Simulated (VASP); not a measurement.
# Fe (Im-3m) in VASP: a series of runs, part 3 of 3

VASP 6.6.1. Earlier steps stand in the parts before.

**7. Single point, r2SCAN, collinear spin, ferromagnetic start (9.61 Å³/atom)**

This run uses another cell than the first one, of 9.61 Å³/atom.

File POSCAR:

```
Fe
1.0
   -1.3395625374      1.3395625374      1.3395625374
    1.3395625374     -1.3395625374      1.3395625374
    1.3395625374      1.3395625374     -1.3395625374
Fe
1
Direct
    0.0000000000      0.0000000000      0.0000000000
```

File INCAR.step1:

```
SYSTEM = Fe
ALGO = Normal
EDIFF = 1E-5
ENCUT = 660
GGA = PE
GGA_COMPAT = .FALSE.
ISMEAR = -1
ISPIN = 2
LASPH = .TRUE.
LCHARG = .FALSE.
LMAXMIX = 4
LREAL = .FALSE.
LWAVE = .TRUE.
MAGMOM = 3
NBANDS = 14
NELM = 200
PREC = Accurate
SIGMA = 0.05
```

File INCAR.step2:

```
SYSTEM = Fe
ALGO = Normal
EDIFF = 1E-6
ENCUT = 660
GGA_COMPAT = .FALSE.
ISIF = 2
ISMEAR = -1
ISPIN = 2
ISTART = 1
LASPH = .TRUE.
LCHARG = .FALSE.
LMAXMIX = 4
LMIXTAU = .TRUE.
LORBIT = 11
LREAL = .FALSE.
LWAVE = .FALSE.
MAGMOM = 3
METAGGA = R2SCAN
NBANDS = 14
NELM = 200
PREC = Accurate
SIGMA = 0.05
```

File KPOINTS:

```
k-points
0
G
  14 14 14
  0 0 0
```

Potentials or basis: VASP PAW PBE potentials, release 64 (Fe).

Launch:

```
> cat potpaw_PBE.64/Fe/POTCAR > POTCAR
> cp INCAR.step1 INCAR
> mpirun -np 1 vasp_std > vasp.out
> cp INCAR.step2 INCAR
> mpirun -np 1 vasp_std > vasp.out
```

OUTCAR:

```text
SYSTEM = Fe
   EDIFF = 1E-6
   ENCUT = 660
   ISIF = 2
   ISMEAR = -1
   ISPIN = 2
   ISTART = 1
   LASPH = .TRUE.
   LORBIT = 11
   LREAL = .FALSE.
   METAGGA = R2SCAN
   NELM = 200
   PREC = Accurate

 ion  position               nearest neighbor table
   1  0.000  0.000  0.000-

  LATTYP: Found a body centered cubic cell.
 ALAT       =     2.6791250748

  Lattice vectors:

 A1 = (  -1.3395625374,   1.3395625374,   1.3395625374)
 A2 = (   1.3395625374,  -1.3395625374,   1.3395625374)
 A3 = (   1.3395625374,   1.3395625374,  -1.3395625374)

Analysis of symmetry for initial positions (statically):
=====================================================================
 Subroutine PRICEL returns:
 Original cell was already a primitive cell.

 Routine SETGRP: Setting up the symmetry group for a
 body centered cubic supercell.

 Subroutine GETGRP returns: Found 48 space group operations
 (whereof 48 operations were pure point group operations)
 out of a pool of 48 trial point group operations.

The static configuration has the point symmetry O_h .

Analysis of symmetry for dynamics (positions and initial velocities):
=====================================================================
 Subroutine PRICEL returns:
 Original cell was already a primitive cell.

 Routine SETGRP: Setting up the symmetry group for a
 body centered cubic supercell.

 Subroutine GETGRP returns: Found 48 space group operations
 (whereof 48 operations were pure point group operations)
 out of a pool of 48 trial point group operations.

The dynamic configuration has the point symmetry O_h .

Analysis of structural, dynamic, and magnetic symmetry:
=====================================================================
 Subroutine PRICEL returns:
 Original cell was already a primitive cell.

 Routine SETGRP: Setting up the symmetry group for a
 body centered cubic supercell.

 Subroutine GETGRP returns: Found 48 space group operations
 (whereof 48 operations were pure point group operations)
 out of a pool of 48 trial point group operations.

The overall configuration has the point symmetry O_h .

 Subroutine INISYM returns: Found 48 space group operations
 (whereof 48 operations are pure point group operations),
 and found     1 'primitive' translations

----------------------------------------------------------------------------------------

                                     Primitive cell

  volume of cell :       9.6150

  direct lattice vectors                    reciprocal lattice vectors
    -1.339562537  1.339562537  1.339562537     0.000000000  0.373256183  0.373256183
     1.339562537 -1.339562537  1.339562537     0.373256183  0.000000000  0.373256183
     1.339562537  1.339562537 -1.339562537     0.373256183  0.373256183  0.000000000

  length of vectors
     2.320190375  2.320190375  2.320190375     0.527863957  0.527863957  0.527863957

  position of ions in fractional coordinates (direct lattice)
     0.000000000  0.000000000  0.000000000

  ion indices of the primitive-cell ions
   primitive index   ion index
                 1           1

----------------------------------------------------------------------------------------

 KPOINTS: k-points

Automatic generation of k-mesh.
 Grid dimensions read from file:
[... 72 lines left out ...]
   ISYM   =      2    0-nonsym 1-usesym 2-fastsym
   POTIM  = 0.5000    time-step for ionic-motion
   TEBEG  =    0.0;   TEEND  =   0.0 temperature during run
   PSTRESS=    0.0 pullay stress
   NELECT =       8.0000    total number of electrons
   NUPDOWN=      -1.0000    fix difference up-down
   EMIN   =  10.00;   EMAX   =-10.00  energy-range for DOS
   EFERMI =   0.00;   METHOD = LEGACY
   ISMEAR =    -1;   SIGMA  =   0.05  broadening in eV -4-tet -1-fermi 0-gaus
   EFERMI_NEDOS =   21; number of points for ismear=-14 and -15
   IALGO  =     38    algorithm
   IMIX   =      4    mixing-type and parameters
     AMIX     =   0.40;   BMIX     =  1.00
     AMIX_MAG =   1.60;   BMIX_MAG =  1.00
  volume/ion in A,a.u.               =       9.61        64.89
  Fermi-wavevector in a.u.,A,eV,Ry     =   1.539768  2.909739 32.257838  2.370884
  Thomas-Fermi vector in A             =   2.645949
   LORBIT       =     11    0 simple, 1 ext, 2 COOP (PROOUT), +10 PAW based schemes
   METAGGA = R2SCAN    functional components
   LHFCALC =     F    Hartree Fock is set to
   AEXX    =    0.0000 exact exchange contribution
   IVDW    =     0    specifies the selected vdW correction
   LEPSILON=     F    determine dielectric tensor
   LRPA    =     F    only Hartree local field effects (RPA)
 spin polarized calculation
  energy-cutoff  :      660.00
  volume of cell :        9.61
 maximum number of plane-waves:       382
   NGX =  9   NGY =  9   NGZ =  9

 number of electron       8.0000004 magnetization       2.1672204

 Free energy of the ion-electron system (eV)
  ---------------------------------------------------
  ext. energy  EPLUGINS =         0.00000000
  ---------------------------------------------------
  free energy    TOTEN  =       -14.08857304 eV

  energy without entropy =      -14.08331911  energy(sigma->0) =      -14.08594608

 E-fermi :   7.4054     XC(G=0): -15.3790

 val. band max:        7.3872548867   @ k =   0.4286   0.0000   0.0000
 cond. band min:       7.4066892715   @ k =  -0.2857   0.3571   0.0714
 fundamental gap:      0.0194343848
 Fermi energy:         7.4054485080

 spin component 1

 k-point     1 :       0.0000    0.0000    0.0000
  band No.  band energies     occupation
      1      -2.0759      1.00000
      2       4.4572      1.00000
      3       4.4572      1.00000
      4       4.4572      1.00000
      5       5.9513      1.00000
      6       5.9513      1.00000
      7      35.4523      0.00000
      8      35.4523      0.00000
      9      35.4523      0.00000
     10      41.6964      0.00000
     11      41.6964      0.00000
     12      44.7867      0.00000
     13      44.7867      0.00000
     14      44.7867      0.00000
[... 379 lines left out ...]
      3       3.7932      1.00000
      4       6.2613      1.00000
      5       6.5262      1.00000
      6      14.3885      0.00000
      7      16.6118      0.00000
      8      19.7311      0.00000
      9      29.9682      0.00000
     10      38.9403      0.00000
     11      40.6900      0.00000
     12      49.4226      0.00000
     13      52.8987      0.00000
     14      56.8189      0.00000

 [... further k-points ...]

 spin component 2

 k-point     1 :       0.0000    0.0000    0.0000
  band No.  band energies     occupation
      1      -2.5668      1.00000
      2       7.0310      0.99944
      3       7.0312      0.99944
      4       7.0312      0.99944
      5       9.9892      0.00000
      6       9.9896      0.00000
      7      35.1332      0.00000
      8      35.1332      0.00000
      9      35.1332      0.00000
     10      42.3599      0.00000
     11      42.3601      0.00000
     12      46.3350      0.00000
     13      46.3351      0.00000
     14      46.3353      0.00000
[... 379 lines left out ...]
      3       5.5098      1.00000
      4       9.8333      0.00000
      5      10.1119      0.00000
      6      15.8298      0.00000
      7      18.0284      0.00000
      8      20.9586      0.00000
      9      30.9474      0.00000
     10      39.3981      0.00000
     11      41.1621      0.00000
     12      51.3558      0.00000
     13      54.4664      0.00000
     14      58.3167      0.00000

 [... further k-points ...]

------------------------ aborting loop because EDIFF is reached ----------------------------------------

  FORCE on cell =-STRESS in cart. coord.  units (eV):
  Direction    XX          YY          ZZ          XY          YZ          ZX
  --------------------------------------------------------------------------------------
  -------------------------------------------------------------------------------------
  Total        2.8758234      2.8758234      2.8758234     -0.0000000     -0.0000000      0.0000000
  in kB      479.2077417    479.2077417    479.2077417     -0.0000000     -0.0000000      0.0000000
  external PRESSURE =     479.2077417 kB  Pullay stress =       0.0000000 kB

 VOLUME and BASIS-vectors are now :
 -----------------------------------------------------------------------------
  energy-cutoff  :      660.00
  volume of cell :        9.61
      direct lattice vectors                 reciprocal lattice vectors
    -1.339562537  1.339562537  1.339562537     0.000000000  0.373256183  0.373256183
     1.339562537 -1.339562537  1.339562537     0.373256183  0.000000000  0.373256183
     1.339562537  1.339562537 -1.339562537     0.373256183  0.373256183  0.000000000

 POSITION                                       TOTAL-FORCE (eV/Angst)
 -----------------------------------------------------------------------------------
      0.00000      0.00000      0.00000        -0.000000      0.000000     -0.000000
 -----------------------------------------------------------------------------------
    total drift:                                0.000000     -0.000000      0.000000

  FREE ENERGIE OF THE ION-ELECTRON SYSTEM (eV)
  ---------------------------------------------------
  free  energy   TOTEN  =       -14.0885730432 eV

  energy  without entropy=      -14.0833191111  energy(sigma->0) =      -14.08594608

 total charge

# of ion       s       p       d       tot
------------------------------------------
    1        0.572   0.738   6.381   7.691

 magnetization (x)

# of ion       s       p       d       tot
------------------------------------------
    1       -0.013  -0.108   2.284   2.164
```

Run time: 1.9 min. Hardware: 1 thread of Intel Xeon 8481C, shared host; peak memory 0.16 GiB.

What came out:

```
Free energy                                           : -14.0886 eV
Pressure                                              : 47.9 GPa
Net moment                                            : 2.17 μB per cell
Site moments                                          : Fe +2.16 μB
Valence electrons inside the program's atomic spheres : Fe 7.69
```

Levels at points of the mesh, in eV from the Fermi level:
Spin up:
```tsv
k point	band 3	band 4	band 5	band 6	band 7	band 8
(0.00, 0.00, 0.00)	-2.95	-2.95	-1.45	-1.45	28.05	28.05
(0.50, 0.00, 0.00)	-1.32	-1.20	0.55	0.83	9.32	20.89
(0.50, 0.50, 0.50)	0.20	0.20	0.20	11.90	11.90	11.90
```
Spin down:
```tsv
k point	band 1	band 2	band 3	band 4	band 5	band 6
(0.00, 0.00, 0.00)	-9.97	-0.37	-0.37	-0.37	2.58	2.58
(0.50, 0.00, 0.00)	-4.67	-2.15	0.42	2.34	2.97	3.57
(0.50, 0.50, 0.50)	-3.98	-3.98	3.17	3.17	3.17	12.17
```

Caveat: the cell stands under pressure; the PAW data sets were made with another functional, which shifts forces and pressure a little.

**8. The runs side by side**

```tsv
spin	cell	smearing	gap on the mesh (eV)	pressure (GPa)	moment (μB)
off	a = 2.499 Å, angles 109.5°, 1 atom	fermi-dirac 0.05 eV	none	-33.8	-
off	a = 2.540 Å, angles 109.5°, 1 atom	fermi-dirac 0.05 eV	none	-38.9	-
collinear, ferromagnetic start	a = 2.368 Å, angles 109.5°, 1 atom	fermi-dirac 0.05 eV	none	28.2	2.31
off	a = 2.368 Å, angles 109.5°, 1 atom	fermi-dirac 0.05 eV	none	-1.4	-
off	a = 2.457 Å, angles 109.5°, 1 atom	methfessel-paxton 0.1 eV	none	-26.6	-
collinear, ferromagnetic start	a = 2.320 Å, angles 109.5°, 1 atom	fermi-dirac 0.05 eV	none	47.9	2.17
```

Alike in all rows: task single point; level r2SCAN; potentials or basis VASP PAW PBE potentials, release 64 (Fe); k mesh 14 × 14 × 14; cutoff (eV) 660.

Caveats: the PAW data sets were made with another functional, which shifts forces and pressure a little; the cell stands under tension (at least some runs); the cell stands under pressure (at least some runs).

Absolute energies hang on the potentials; compare differences alone.

The gap in the log of VASP goes by the Fermi energy; the results here count the filled bands.